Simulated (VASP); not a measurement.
# HfN (Fm-3m) in VASP: a series of runs

Runs on HfN. Level: PBE. Tasks: single point.

All numbers are computed with VASP 6.6.1; they aren't measurements. Logs are shortened: lines on timing, memory, paths and dates and some standing lists are left out, and cuts for length are marked.

## 1. The cell of the first run

It takes space group Fm-3m (No. 225, cubic). The conventional cell has a = 4.500 Å, b = 4.500 Å, c = 4.500 Å, α = 90.00°, β = 90.00°, γ = 90.00°. Hf (site symmetry m-3m) has 6 N at 2.25 Å within 3.0 Å. Within 3.0 Å of N (site symmetry m-3m) lie 6 Hf at 2.25 Å.

## 2. Single point, PBE

The input, INCAR:

```
ALGO = Normal ; EDIFF = 1E-6
ENCUT = 600 ; GGA = PE
GGA_COMPAT = False ; ISIF = 2
ISMEAR = 0 ; LASPH = True
LCHARG = False ; LREAL = False
LWAVE = False ; NBANDS = 14
NELM = 120 ; PREC = Accurate
SIGMA = 0.1
```

The input, KPOINTS:

```
k-points
0
Gamma
  8 8 8
```

The input, POSCAR:

```
HfN
1.0
    0.0000000000      2.2500000000      2.2500000000
    2.2500000000      0.0000000000      2.2500000000
    2.2500000000      2.2500000000      0.0000000000
Hf N
1 1
Direct
    0.0000000000      0.0000000000      0.0000000000
    0.5000000000      0.5000000000      0.5000000000
```

Potentials or basis: VASP PAW PBE potentials, release 64 (Hf_pv, N).

On the command line:

```console
> cat potpaw_PBE.64/Hf_pv/POTCAR potpaw_PBE.64/N/POTCAR > POTCAR
> mpirun -np 1 vasp_std > vasp.out
```

OUTCAR:

```text
EDIFF = 1E-6
   ENCUT = 600
   GGA = PE
   ISIF = 2
   ISMEAR = 0
   LASPH = True
   LREAL = False
   NELM = 120
   PREC = Accurate

 ion  position               nearest neighbor table
   1  0.000  0.000  0.000-   2 2.25   2 2.25   2 2.25   2 2.25   2 2.25   2 2.25
   2  0.500  0.500  0.500-   1 2.25   1 2.25   1 2.25   1 2.25   1 2.25   1 2.25

  LATTYP: Found a face centered cubic cell.
 ALAT       =     4.5000000000

  Lattice vectors:

 A1 = (   0.0000000000,   2.2500000000,   2.2500000000)
 A2 = (   2.2500000000,   0.0000000000,   2.2500000000)
 A3 = (   2.2500000000,   2.2500000000,   0.0000000000)

Analysis of symmetry for initial positions (statically):
=====================================================================
 Subroutine PRICEL returns:
 Original cell was already a primitive cell.

 Routine SETGRP: Setting up the symmetry group for a
 face centered cubic supercell.

 Subroutine GETGRP returns: Found 48 space group operations
 (whereof 48 operations were pure point group operations)
 out of a pool of 48 trial point group operations.

The static configuration has the point symmetry O_h .

Analysis of symmetry for dynamics (positions and initial velocities):
=====================================================================
 Subroutine PRICEL returns:
 Original cell was already a primitive cell.

 Routine SETGRP: Setting up the symmetry group for a
 face centered cubic supercell.

 Subroutine GETGRP returns: Found 48 space group operations
 (whereof 48 operations were pure point group operations)
 out of a pool of 48 trial point group operations.

The dynamic configuration has the point symmetry O_h .

 Subroutine INISYM returns: Found 48 space group operations
 (whereof 48 operations are pure point group operations),
 and found     1 'primitive' translations

----------------------------------------------------------------------------------------

                                     Primitive cell

  volume of cell :      22.7812

  direct lattice vectors                    reciprocal lattice vectors
     0.000000000  2.250000000  2.250000000    -0.222222222  0.222222222  0.222222222
     2.250000000  0.000000000  2.250000000     0.222222222 -0.222222222  0.222222222
     2.250000000  2.250000000  0.000000000     0.222222222  0.222222222 -0.222222222

  length of vectors
     3.181980515  3.181980515  3.181980515     0.384900179  0.384900179  0.384900179

  position of ions in fractional coordinates (direct lattice)
     0.000000000  0.000000000  0.000000000
     0.500000000  0.500000000  0.500000000

  ion indices of the primitive-cell ions
   primitive index   ion index
                 1           1
                 2           2

----------------------------------------------------------------------------------------

 KPOINTS: k-points

Automatic generation of k-mesh.
 Grid dimensions read from file:
 generate k-points for:    8    8    8

 Generating k-lattice:

  Cartesian coordinates                     Fractional coordinates (reciprocal lattice)
    -0.027777778  0.027777778  0.027777778     0.125000000  0.000000000  0.000000000
     0.027777778 -0.027777778  0.027777778     0.000000000  0.125000000  0.000000000
     0.027777778  0.027777778 -0.027777778     0.000000000  0.000000000  0.125000000

  Length of vectors
     0.048112522  0.048112522  0.048112522

  Shift w.r.t. Gamma in fractional coordinates (k-lattice)
     0.000000000  0.000000000  0.000000000

 Subroutine IBZKPT returns following result:
 ===========================================

 Found     29 irreducible k-points:

 Following reciprocal coordinates:
            Coordinates               Weight
  0.000000  0.000000  0.000000      1.000000
  0.125000  0.000000  0.000000      8.000000
  0.250000  0.000000  0.000000      8.000000
  0.375000  0.000000  0.000000      8.000000
  0.500000  0.000000  0.000000      4.000000
  0.125000  0.125000  0.000000      6.000000
[... 16 lines left out ...]
  0.500000  0.250000  0.125000     48.000000
 -0.375000  0.250000  0.125000     24.000000
 [... further k-points ...]
   k-points           NKPTS =     29   k-points in BZ     NKDIM =     29   number of bands    NBANDS=     14
   number of dos      NEDOS =    301   number of ions     NIONS =      2
   total plane-waves  NPLWV =  21952
   dimension x,y,z NGX =    28 NGY =   28 NGZ =   28
   dimension x,y,z NGXF=    56 NGYF=   56 NGZF=   56
   ions per type =               1   1
   NGX,Y,Z   is equivalent  to a cutoff of  14.63, 14.63, 14.63 a.u.
   NGXF,Y,Z  is equivalent  to a cutoff of  29.26, 29.26, 29.26 a.u.
 SYSTEM =  unknown system
   PREC   = accura    normal or accurate (medium, high low for compatibility)
   ISTART =      0    job   : 0-new  1-cont  2-samecut
   ICHARG =      2    charge: 1-file 2-atom 10-const
   ISPIN  =      1    spin polarized calculation?
   LNONCOLLINEAR =      F non collinear calculations
   LSORBIT =      F    spin-orbit coupling
   LASPH  =      T    aspherical Exc in radial PAW
   ENCUT  =  600.0 eV  44.10 Ry    6.64 a.u.   6.36  6.36  6.36*2*pi/ulx,y,z
   NELM   =    120;   NELMIN=  2; NELMDL= -5     # of ELM steps
   EDIFF  = 0.1E-05   stopping-criterion for ELM
   LREAL  =      F    real-space projection
   EDIFFG = 0.1E-04   stopping-criterion for IOM
   NSW    =      0    number of steps for IOM
   IBRION =     -1    ionic relax: 0-MD 1-quasi-New 2-CG
   NFREE  =      0    steps in history (QN), initial steepest desc. (CG)
   ISIF   =      2    stress and relaxation
   ISYM   =      2    0-nonsym 1-usesym 2-fastsym
   POTIM  = 0.5000    time-step for ionic-motion
   TEBEG  =    0.0;   TEEND  =   0.0 temperature during run
   PSTRESS=    0.0 pullay stress
   NELECT =      15.0000    total number of electrons
   NUPDOWN=      -1.0000    fix difference up-down
   EMIN   =  10.00;   EMAX   =-10.00  energy-range for DOS
   EFERMI =   0.00;   METHOD = LEGACY
   ISMEAR =     0;   SIGMA  =   0.10  broadening in eV -4-tet -1-fermi 0-gaus
   EFERMI_NEDOS =   21; number of points for ismear=-14 and -15
   IALGO  =     38    algorithm
   IMIX   =      4    mixing-type and parameters
     AMIX     =   0.40;   BMIX     =  1.00
     AMIX_MAG =   1.60;   BMIX_MAG =  1.00
  volume/ion in A,a.u.               =      11.39        76.87
  Fermi-wavevector in a.u.,A,eV,Ry     =   1.424228  2.691400 27.598388  2.028424
  Thomas-Fermi vector in A             =   2.544741
   LORBIT       =      0    0 simple, 1 ext, 2 COOP (PROOUT), +10 PAW based schemes
   GGA     = PE    functional components
   LHFCALC =     F    Hartree Fock is set to
   AEXX    =    0.0000 exact exchange contribution
   IVDW    =     0    specifies the selected vdW correction
   LEPSILON=     F    determine dielectric tensor
   LRPA    =     F    only Hartree local field effects (RPA)
 non-spin polarized calculation
 Gauss-broadening in eV      SIGMA  =   0.10
  energy-cutoff  :      600.00
  volume of cell :       22.78
 maximum number of plane-waves:       778
 NGX is ok and might be reduce to    28
   NGX = 13   NGY = 13   NGZ = 13

 number of electron      15.0000002 magnetization

 Free energy of the ion-electron system (eV)
  ---------------------------------------------------
  ext. energy  EPLUGINS =         0.00000000
  ---------------------------------------------------
  free energy    TOTEN  =       -21.73461900 eV

  energy without entropy =      -21.73065809  energy(sigma->0) =      -21.73263855

 E-fermi :   8.4873     XC(G=0): -12.7961

 val. band max:        8.4498555574   @ k =   0.1250   0.0000   0.0000
 cond. band min:       8.4979845685   @ k =   0.3750   0.1250   0.0000
 fundamental gap:      0.0481290110
 Fermi energy:         8.4872926876

 k-point     1 :       0.0000    0.0000    0.0000
  band No.  band energies     occupation
      1     -22.6230      2.00000
      2     -22.6230      2.00000
      3     -22.6230      2.00000
      4      -9.0819      2.00000
      5       5.4606      2.00000
      6       5.4606      2.00000
      7       5.4606      2.00000
      8       8.1360      2.00000
      9       8.1360      2.00000
     10       8.1360      2.00000
     11      10.4076      0.00000
     12      10.4861      0.00000
     13      10.4861      0.00000
     14      18.0822      0.00000

 k-point     2 :       0.1250    0.0000    0.0000
  band No.  band energies     occupation
      1     -22.7833      2.00000
      2     -22.6363      2.00000
      3     -22.6363      2.00000
      4      -8.7222      2.00000
      5       4.1333      2.00000
      6       4.6655      2.00000
      7       4.6655      2.00000
      8       8.4499      1.40350
      9       8.6332      0.03904
     10       8.6332      0.03904
     11      11.4420      0.00000
     12      11.6041      0.00000
     13      11.6041      0.00000
     14      19.2634      0.00000

 k-point     3 :       0.2500    0.0000    0.0000
  band No.  band energies     occupation
      1     -23.1485      2.00000
      2     -22.6681      2.00000
      3     -22.6681      2.00000
      4      -7.8149      2.00000
      5       2.0076      2.00000
      6       3.4275      2.00000
      7       3.4275      2.00000
      8       9.0710      0.00000
      9       9.8463      0.00000
     10       9.8463      0.00000
     11      13.2620      0.00000
     12      13.8989      0.00000
     13      13.8989      0.00000
     14      20.7441      0.00000

 k-point     4 :       0.3750    0.0000    0.0000
  band No.  band energies     occupation
      1     -23.4876      2.00000
      2     -22.6996      2.00000
      3     -22.6996      2.00000
      4      -6.7895      2.00000
      5       0.2653      2.00000
      6       2.5571      2.00000
      7       2.5571      2.00000
      8      10.3604      0.00000
      9      11.3992      0.00000
     10      11.3992      0.00000
     11      13.9782      0.00000
     12      16.2174      0.00000
     13      16.2174      0.00000
     14      20.6679      0.00000

 k-point     5 :       0.5000    0.0000    0.0000
  band No.  band energies     occupation
      1     -23.6216      2.00000
      2     -22.7125      2.00000
      3     -22.7125      2.00000
      4      -6.2901      2.00000
      5      -0.4612      2.00000
      6       2.2526      2.00000
      7       2.2526      2.00000
      8      11.8257      0.00000
      9      12.2546      0.00000
     10      12.2546      0.00000
     11      12.9830      0.00000
[... 276 lines left out ...]
 k-point    22 :       0.3750    0.2500    0.1250
  band No.  band energies     occupation
      1     -23.2130      2.00000
      2     -22.8470      2.00000
      3     -22.7201      2.00000
      4      -7.5216      2.00000
      5       1.3573      2.00000
      6       3.3273      2.00000
      7       3.7538      2.00000
      8       7.7095      2.00000
      9      11.3437      0.00000
     10      11.8406      0.00000
     11      12.1985      0.00000
     12      13.8854      0.00000
     13      16.9064      0.00000
     14      20.7349      0.00000

 k-point    23 :       0.5000    0.2500    0.1250
  band No.  band energies     occupation
      1     -23.3878      2.00000
      2     -22.9383      2.00000
      3     -22.7682      2.00000
      4      -7.0430      2.00000
      5       0.9016      2.00000
      6       2.7172      2.00000
      7       3.1575      2.00000
      8       8.7428      0.00030
      9      12.0476      0.00000
     10      12.3066      0.00000
     11      13.5710      0.00000
     12      15.8329      0.00000
     13      17.7572      0.00000
     14      19.8622      0.00000

 k-point    24 :      -0.3750    0.2500    0.1250
  band No.  band energies     occupation
      1     -23.4623      2.00000
      2     -22.9622      2.00000
      3     -22.7976      2.00000
      4      -6.8474      2.00000
      5       0.7105      2.00000
      6       2.6979      2.00000
      7       2.7540      2.00000
      8      10.1564      0.00000
      9      10.5875      0.00000
     10      12.9232      0.00000
     11      14.9602      0.00000
     12      16.3901      0.00000
     13      17.9982      0.00000
     14      19.3607      0.00000

 [... further k-points ...]
[... 5 lines left out ...]
  --------------------------------------------------------------------------------------
  -------------------------------------------------------------------------------------
  Total        0.9445915      0.9445915      0.9445915      0.0000000      0.0000000     -0.0000000
  in kB       66.4319627     66.4319627     66.4319627      0.0000000      0.0000000     -0.0000000
  external PRESSURE =      66.4319627 kB  Pullay stress =       0.0000000 kB

 VOLUME and BASIS-vectors are now :
 -----------------------------------------------------------------------------
  energy-cutoff  :      600.00
  volume of cell :       22.78
      direct lattice vectors                 reciprocal lattice vectors
     0.000000000  2.250000000  2.250000000    -0.222222222  0.222222222  0.222222222
     2.250000000  0.000000000  2.250000000     0.222222222 -0.222222222  0.222222222
     2.250000000  2.250000000  0.000000000     0.222222222  0.222222222 -0.222222222

 POSITION                                       TOTAL-FORCE (eV/Angst)
 -----------------------------------------------------------------------------------
      0.00000      0.00000      0.00000         0.000000      0.000000      0.000000
      2.25000      2.25000      2.25000        -0.000000      0.000000     -0.000000
 -----------------------------------------------------------------------------------
    total drift:                                0.000000      0.000000      0.000000

  FREE ENERGIE OF THE ION-ELECTRON SYSTEM (eV)
  ---------------------------------------------------
  free  energy   TOTEN  =       -21.7346190032 eV

  energy  without entropy=      -21.7306580884  energy(sigma->0) =      -21.73263855
```

Run time: 10 s. Hardware: 1 thread of Intel Xeon 8481C, shared host; peak memory 0.16 GiB.

What came out:

```
Free energy            : -21.7346 eV
Pressure               : 6.6 GPa
Band gap on the k mesh : zero (an odd number of electrons rules out a gap without spin polarisation)
```

Caveat: the cell stands under pressure; spin-orbit coupling is left out, which moves the levels of the heavy elements; an odd number of electrons without spin polarisation forces a metal; a magnetic or distorted state may lie lower.

## 3. Single point, PBE

This run uses another cell than the first one, of 11.76 Å³/atom.

The input, INCAR:

```
PREC = Accurate
ENCUT = 600
EDIFF = 1E-6
ISMEAR = 0
SIGMA = 0.1
LREAL = False
LASPH = True
NELM = 120
ALGO = Normal
ISIF = 2
LWAVE = False
LCHARG = False
GGA = PE
NBANDS = 14
GGA_COMPAT = False
```

The input, KPOINTS:

```
regular mesh
0
Gamma
  16 16 16
```

The input, POSCAR:

```
HfN
1.0
    0.0000000000      2.2739805769      2.2739805769
    2.2739805769      0.0000000000      2.2739805769
    2.2739805769      2.2739805769      0.0000000000
Hf N
1 1
Direct
    0.0000000000      0.0000000000      0.0000000000
    0.5000000000      0.5000000000      0.5000000000
```

Potentials or basis: VASP PAW PBE potentials, release 64 (Hf_pv, N).

On the command line:

```console
> cat potpaw_PBE.64/Hf_pv/POTCAR potpaw_PBE.64/N/POTCAR > POTCAR
> mpirun -np 1 vasp_std > vasp.out
```

It took 54 s on 1 thread of Intel Xeon 8481C, shared host; peak memory 0.21 GiB.

It converged, with:

```
Free energy            : -21.7607 eV
Pressure               : -2.5 GPa
Band gap on the k mesh : zero (an odd number of electrons rules out a gap without spin polarisation)
```

Levels at points of the mesh, in eV from the Fermi level:
| k point | band 4 | band 5 | band 6 | band 7 | band 8 | band 9 | band 10 | band 11 | band 12 | band 13 |
| --- | --- | --- | --- | --- | --- | --- | --- | --- | --- | --- |
| (0.00, 0.00, 0.00) | -17.39 | -3.00 | -3.00 | -3.00 | -0.34 | -0.34 | -0.34 | 1.61 | 1.92 | 1.92 |
| (0.50, 0.00, 0.00) | -14.78 | -8.77 | -6.08 | -6.08 | 3.19 | 3.60 | 3.60 | 4.32 | 8.60 | 8.60 |
| (0.50, 0.50, 0.00) | -16.31 | -5.41 | -3.72 | -3.68 | -3.68 | 3.99 | 5.36 | 5.37 | 5.37 | 7.75 |

Caveat: spin-orbit coupling is left out, which moves the levels of the heavy elements; an odd number of electrons without spin polarisation forces a metal; a magnetic or distorted state may lie lower.

The gap in the log of VASP goes by the Fermi energy; the results here count the filled bands.